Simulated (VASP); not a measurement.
# Ge8Pd7 (a cell with a defect) in VASP: single point with PBE

Aim: the single point of Ge8Pd7 (a cell with a defect) with PBE.

Program: VASP 6.6.1. These are calculated values, not measurements. Logs are shortened: lines on timing, memory, paths and dates and some standing lists are left out, and cuts for length are marked.

## 1. The cell of the first run

The cell holds a defect, 15 atoms: a = 5.756 Å, b = 6.931 Å, c = 6.231 Å, α = 90.00°, β = 90.00°, γ = 90.00°.

## 2. Single point, PBE

Input file INCAR:

```
SYSTEM = Ge8Pd7
  ALGO = Normal
  EDIFF = 1E-6
  ENCUT = 410
  GGA = PE
  GGA_COMPAT = .FALSE.
  ISIF = 2
  ISMEAR = 0
  LASPH = .TRUE.
  LCHARG = .FALSE.
  LREAL = .FALSE.
  LWAVE = .FALSE.
  NBANDS = 104
  NELM = 120
  PREC = Accurate
  SIGMA = 0.1
```

Input file KPOINTS:

```
k-points
0
G
  3 2 2
  0 0 0
```

Input file POSCAR:

```
Ge8Pd7
1.0
    5.7558680000      0.0000000000      0.0000000000
    0.0000000000      6.9305360000      0.0000000000
    0.0000000000      0.0000000000      6.2307130000
Ge Pd
8 7
Direct
    0.2236927602      0.1243773930      0.5486980383
    0.3269274070      0.3517335456      0.0894427331
    0.6598208993      0.1242903868      0.9444469678
    0.8029669895      0.3652009022      0.4224632077
    0.1637210930      0.6243945634      0.5796993057
    0.3268765024      0.8970656815      0.0895006719
    0.6952909622      0.6243607998      0.9236849779
    0.8026858851      0.8836470945      0.4224667386
    0.4868143258      0.3876394264      0.6863933550
    0.0005139103      0.1243146273      0.1944382609
    0.9935728199      0.3552073029      0.8115780650
    0.0099871992      0.6244394373      0.1910352796
    0.4867429204      0.8610687543      0.6866498264
    0.5070564509      0.6243833089      0.3022613945
    0.9935948844      0.8936161648      0.8115639414
```

Potentials or basis: VASP PAW PBE potentials, release 64 (Ge_d, Pd).

On the command line:

```
$ cat potpaw_PBE.64/Ge_d/POTCAR potpaw_PBE.64/Pd/POTCAR > POTCAR
$ mpirun -np 1 vasp_std > vasp.out
```

OUTCAR:

```text
SYSTEM = Ge8Pd7
   EDIFF = 1E-6
   ENCUT = 410
   GGA = PE
   ISIF = 2
   ISMEAR = 0
   LASPH = .TRUE.
   LREAL = .FALSE.
   NELM = 120
   PREC = Accurate

 ion  position               nearest neighbor table
   1  0.224  0.124  0.549-   9 2.52  13 2.52  10 2.55  15 2.64  11 2.65
   2  0.327  0.352  0.089-  14 2.53  10 2.54  11 2.58   3 2.64   9 2.69  12 2.70
   3  0.660  0.124  0.944-  10 2.50  13 2.63   9 2.63  15 2.63  11 2.63   6 2.64   2 2.64
   4  0.803  0.365  0.422-   9 2.46  10 2.47  14 2.59  12 2.59  11 2.66   5 2.92
   5  0.164  0.624  0.580-  11 2.55  15 2.55  13 2.57   9 2.57  12 2.58  14 2.63   4 2.92   8 2.92

   6  0.327  0.897  0.090-  14 2.53  10 2.54  15 2.58   3 2.64  13 2.69  12 2.70
   7  0.695  0.624  0.924-  12 2.46  13 2.51   9 2.51  14 2.60  11 2.63  15 2.63
   8  0.803  0.884  0.422-  13 2.46  10 2.47  14 2.59  12 2.59  15 2.66   5 2.92
   9  0.487  0.388  0.686-   4 2.46   7 2.51   1 2.52   5 2.57   3 2.63   2 2.69  14 2.90  11 2.95
                            11 3.03  13 3.28
  10  0.001  0.124  0.194-   8 2.47   4 2.47   3 2.50   6 2.54   2 2.54   1 2.55  15 2.87  11 2.87

  11  0.994  0.355  0.812-   5 2.55   2 2.58   7 2.63   3 2.63   1 2.65   4 2.66  10 2.87   9 2.95
                            12 3.01   9 3.03  15 3.20
  12  0.010  0.624  0.191-   7 2.46   5 2.58   4 2.59   8 2.59   6 2.70   2 2.70  14 2.94  14 2.98
                            15 3.01  11 3.01
  13  0.487  0.861  0.687-   8 2.46   7 2.51   1 2.52   5 2.57   3 2.63   6 2.69  14 2.91  15 2.95
                            15 3.03   9 3.28
  14  0.507  0.624  0.302-   2 2.53   6 2.53   8 2.59   4 2.59   7 2.60   5 2.63   9 2.90  13 2.91
                            12 2.94  12 2.98
  15  0.994  0.894  0.812-   5 2.55   6 2.58   7 2.63   3 2.63   1 2.64   8 2.66  10 2.87  13 2.95
                            12 3.01  13 3.03  11 3.20

  LATTYP: Found a simple orthorhombic cell.
 ALAT       =     5.7558680000
 B/A-ratio  =     1.0824975486
 C/A-ratio  =     1.2040818170

  Lattice vectors:

 A1 = (  -5.7558680000,   0.0000000000,   0.0000000000)
 A2 = (   0.0000000000,   0.0000000000,   6.2307130000)
 A3 = (   0.0000000000,   6.9305360000,   0.0000000000)

Analysis of symmetry for initial positions (statically):
=====================================================================
 Subroutine PRICEL returns:
 Original cell was already a primitive cell.

 Routine SETGRP: Setting up the symmetry group for a
 simple orthorhombic supercell.

 Subroutine GETGRP returns: Found  1 space group operations
 (whereof  1 operations were pure point group operations)
 out of a pool of  8 trial point group operations.

The static configuration has the point symmetry C_1 .

Analysis of symmetry for dynamics (positions and initial velocities):
=====================================================================
 Subroutine PRICEL returns:
 Original cell was already a primitive cell.

 Routine SETGRP: Setting up the symmetry group for a
 simple orthorhombic supercell.

 Subroutine GETGRP returns: Found  1 space group operations
 (whereof  1 operations were pure point group operations)
 out of a pool of  8 trial point group operations.

The dynamic configuration has the point symmetry C_1 .

 Subroutine INISYM returns: Found  1 space group operations
 (whereof  1 operations are pure point group operations),
 and found     1 'primitive' translations

----------------------------------------------------------------------------------------

                                     Primitive cell

  volume of cell :     248.5509

  direct lattice vectors                    reciprocal lattice vectors
     5.755868000  0.000000000  0.000000000     0.173735742  0.000000000  0.000000000
     0.000000000  6.930536000  0.000000000     0.000000000  0.144288984  0.000000000
     0.000000000  0.000000000  6.230713000     0.000000000  0.000000000  0.160495276

  length of vectors
     5.755868000  6.930536000  6.230713000     0.173735742  0.144288984  0.160495276

  position of ions in fractional coordinates (direct lattice)
     0.223692760  0.124377393  0.548698038
     0.326927407  0.351733546  0.089442733
     0.659820899  0.124290387  0.944446968
     0.802966989  0.365200902  0.422463208
     0.163721093  0.624394563  0.579699306
     0.326876502  0.897065682  0.089500672
     0.695290962  0.624360800  0.923684978
     0.802685885  0.883647094  0.422466739
     0.486814326  0.387639426  0.686393355
     0.000513910  0.124314627  0.194438261
     0.993572820  0.355207303  0.811578065
     0.009987199  0.624439437  0.191035280
     0.486742920  0.861068754  0.686649826
     0.507056451  0.624383309  0.302261395
     0.993594884  0.893616165  0.811563941

  ion indices of the primitive-cell ions
   primitive index   ion index
                 1           1
                 2           2
                 3           3
                 4           4
                 5           5
                 6           6
                 7           7
                 8           8
                 9           9
                10          10
                11          11
                12          12
                13          13
                14          14
                15          15

----------------------------------------------------------------------------------------

 KPOINTS: k-points

Automatic generation of k-mesh.
 Grid dimensions read from file:
 generate k-points for:    3    2    2

 Generating k-lattice:

  Cartesian coordinates                     Fractional coordinates (reciprocal lattice)
     0.057911914  0.000000000  0.000000000     0.333333333  0.000000000  0.000000000
     0.000000000  0.072144492  0.000000000     0.000000000  0.500000000  0.000000000
     0.000000000  0.000000000  0.080247638     0.000000000  0.000000000  0.500000000

  Length of vectors
     0.057911914  0.072144492  0.080247638

  Shift w.r.t. Gamma in fractional coordinates (k-lattice)
     0.000000000  0.000000000  0.000000000

 Subroutine IBZKPT returns following result:
 ===========================================

 Found      8 irreducible k-points:

 Following reciprocal coordinates:
            Coordinates               Weight
  0.000000  0.000000  0.000000      1.000000
  0.333333  0.000000  0.000000      2.000000
  0.000000  0.500000  0.000000      1.000000
  0.333333  0.500000  0.000000      2.000000
  0.000000  0.000000  0.500000      1.000000
  0.333333  0.000000  0.500000      2.000000
  0.000000  0.500000  0.500000      1.000000
  0.333333  0.500000  0.500000      2.000000
   k-points           NKPTS =      8   k-points in BZ     NKDIM =      8   number of bands    NBANDS=    104
   number of dos      NEDOS =    301   number of ions     NIONS =     15
   total plane-waves  NPLWV =  80640
   dimension x,y,z NGX =    40 NGY =   48 NGZ =   42
   dimension x,y,z NGXF=    80 NGYF=   96 NGZF=   84
   ions per type =               8   7
   NGX,Y,Z   is equivalent  to a cutoff of  11.55, 11.51, 11.21 a.u.
   NGXF,Y,Z  is equivalent  to a cutoff of  23.11, 23.03, 22.41 a.u.
 SYSTEM =  Ge8Pd7
   PREC   = accura    normal or accurate (medium, high low for compatibility)
   ISTART =      0    job   : 0-new  1-cont  2-samecut
   ICHARG =      2    charge: 1-file 2-atom 10-const
   ISPIN  =      1    spin polarized calculation?
   LNONCOLLINEAR =      F non collinear calculations
   LSORBIT =      F    spin-orbit coupling
   LASPH  =      T    aspherical Exc in radial PAW
   ENCUT  =  410.0 eV  30.13 Ry    5.49 a.u.   9.50 11.44 10.29*2*pi/ulx,y,z
   NELM   =    120;   NELMIN=  2; NELMDL= -5     # of ELM steps
   EDIFF  = 0.1E-05   stopping-criterion for ELM
   LREAL  =      F    real-space projection
[... 7 lines left out ...]
   TEBEG  =    0.0;   TEEND  =   0.0 temperature during run
   PSTRESS=    0.0 pullay stress
   NELECT =     182.0000    total number of electrons
   NUPDOWN=      -1.0000    fix difference up-down
   EMIN   =  10.00;   EMAX   =-10.00  energy-range for DOS
   EFERMI =   0.00;   METHOD = LEGACY
   ISMEAR =     0;   SIGMA  =   0.10  broadening in eV -4-tet -1-fermi 0-gaus
   EFERMI_NEDOS =   21; number of points for ismear=-14 and -15
   IALGO  =     38    algorithm
   IMIX   =      4    mixing-type and parameters
     AMIX     =   0.40;   BMIX     =  1.00
     AMIX_MAG =   1.60;   BMIX_MAG =  1.00
  volume/ion in A,a.u.               =      16.57       111.82
  Fermi-wavevector in a.u.,A,eV,Ry     =   1.475571  2.788425 29.624105  2.177310
  Thomas-Fermi vector in A             =   2.590204
   LORBIT       =      0    0 simple, 1 ext, 2 COOP (PROOUT), +10 PAW based schemes
   GGA     = PE    functional components
   LHFCALC =     F    Hartree Fock is set to
   AEXX    =    0.0000 exact exchange contribution
   IVDW    =     0    specifies the selected vdW correction
   LEPSILON=     F    determine dielectric tensor
   LRPA    =     F    only Hartree local field effects (RPA)
 non-spin polarized calculation
 Gauss-broadening in eV      SIGMA  =   0.10
  energy-cutoff  :      410.00
  volume of cell :      248.55
 maximum number of plane-waves:      4696
 NGX is ok and might be reduce to    40
   NGX = 19   NGY = 23   NGZ = 21

 number of electron     181.9999815 magnetization

 Free energy of the ion-electron system (eV)
  ---------------------------------------------------
  ext. energy  EPLUGINS =         0.00000000
  ---------------------------------------------------
  free energy    TOTEN  =       -77.92831325 eV

  energy without entropy =      -77.89566575  energy(sigma->0) =      -77.91198950

 E-fermi :   8.6232     XC(G=0): -12.0877

 val. band max:        8.5799735108   @ k =   0.3333   0.5000   0.0000
 cond. band min:       8.6442633930   @ k =   0.0000   0.5000   0.5000
 fundamental gap:      0.0642898822
 Fermi energy:         8.6231588453

 k-point     1 :       0.0000    0.0000    0.0000
  band No.  band energies     occupation
      1     -16.3398      2.00000
      2     -16.3246      2.00000
      3     -16.3122      2.00000
      4     -16.3079      2.00000
      5     -16.3077      2.00000
      6     -16.3052      2.00000
[... 95 lines left out ...]
    102      12.7115      0.00000
    103      12.7442      0.00000

 k-point     2 :       0.3333    0.0000    0.0000
  band No.  band energies     occupation
      1     -16.3394      2.00000
      2     -16.3243      2.00000
      3     -16.3117      2.00000
      4     -16.3079      2.00000
      5     -16.3067      2.00000
      6     -16.3048      2.00000
[... 625 lines left out ...]
    102      12.3821      0.00000
    103      12.3903      0.00000

 k-point     8 :       0.3333    0.5000    0.5000
  band No.  band energies     occupation
      1     -16.3407      2.00000
      2     -16.3224      2.00000
      3     -16.3093      2.00000
      4     -16.3085      2.00000
      5     -16.3066      2.00000
      6     -16.3050      2.00000
[... 95 lines left out ...]
    102      11.9703      0.00000
    103      12.1091      0.00000
 [bands above 103 left out]

------------------------ aborting loop because EDIFF is reached ----------------------------------------

  FORCE on cell =-STRESS in cart. coord.  units (eV):
  Direction    XX          YY          ZZ          XY          YZ          ZX
  --------------------------------------------------------------------------------------
  -------------------------------------------------------------------------------------
  Total        6.1365867      3.4045916      9.0469681      0.0041311     -0.0020663      0.2259790
  in kB       39.5568826     21.9462445     58.3174124      0.0266294     -0.0133193      1.4566768
  external PRESSURE =      39.9401798 kB  Pullay stress =       0.0000000 kB

 VOLUME and BASIS-vectors are now :
 -----------------------------------------------------------------------------
  energy-cutoff  :      410.00
  volume of cell :      248.55
      direct lattice vectors                 reciprocal lattice vectors
     5.755868000  0.000000000  0.000000000     0.173735742  0.000000000  0.000000000
     0.000000000  6.930536000  0.000000000     0.000000000  0.144288984  0.000000000
     0.000000000  0.000000000  6.230713000     0.000000000  0.000000000  0.160495276

 POSITION                                       TOTAL-FORCE (eV/Angst)
 -----------------------------------------------------------------------------------
      1.28755      0.86200      3.41878        -0.001819     -0.000483     -0.008848
      1.88175      2.43770      0.55729         0.002180      0.003831      0.002604
      3.79784      0.86140      5.88458        -0.000451      0.005075      0.007288
      4.62177      2.53104      2.63225         0.008068     -0.012734     -0.018393
      0.94236      4.32739      3.61194        -0.004178     -0.000456     -0.006832
      1.88146      6.21715      0.55765         0.004365     -0.006675      0.004858
      4.00200      4.32716      5.75522         0.002421     -0.001876      0.000380
      4.62015      6.12415      2.63227         0.010856      0.011844     -0.016788
      2.80204      2.68655      4.27672        -0.008881     -0.005297      0.017779
      0.00296      0.86157      1.21149         0.000866      0.003738      0.005389
      5.71887      2.46178      5.05671        -0.003589     -0.002764     -0.000062
      0.05749      4.32770      1.19029         0.023876      0.000118     -0.001813
      2.80163      5.96767      4.27832        -0.007870      0.005383      0.006628
      2.91855      4.32731      1.88330        -0.020165      0.000073      0.010077
      5.71900      6.19324      5.05662        -0.005680      0.000224     -0.002267
 -----------------------------------------------------------------------------------
    total drift:                                0.003394     -0.002142      0.000387

  FREE ENERGIE OF THE ION-ELECTRON SYSTEM (eV)
  ---------------------------------------------------
  free  energy   TOTEN  =       -77.9283132451 eV

  energy  without entropy=      -77.8956657470  energy(sigma->0) =      -77.91198950
```

Wall time 4.1 min (1 thread of Intel Xeon 8481C, shared host); peak memory 0.32 GiB.

Results:

| Property | Result |
| --- | --- |
| Free energy | -77.9283 eV |
| Pressure | 4.0 GPa |
| Largest force | 0.024 eV/Å |
| Band gap on the k mesh | zero (bands 91 and 92 overlap by 0.89 eV) |

Forces on the atoms (eV/Å):
```
Ge  -0.002  0.000 -0.009
Ge   0.002  0.004  0.003
Ge   0.000  0.005  0.007
Ge   0.008 -0.013 -0.018
Ge  -0.004  0.000 -0.007
Ge   0.004 -0.007  0.005
Ge   0.002 -0.002  0.000
Ge   0.011  0.012 -0.017
Pd  -0.009 -0.005  0.018
Pd   0.001  0.004  0.005
Pd  -0.004 -0.003  0.000
Pd   0.024  0.000 -0.002
Pd  -0.008  0.005  0.007
Pd  -0.020  0.000  0.010
Pd  -0.006  0.000 -0.002
```

Caveat: the k points lie up to 0.50 Å⁻¹ apart, too coarse for converged energies and pressures of a metal.

The gap in the log of VASP goes by the Fermi energy; the results here count the filled bands.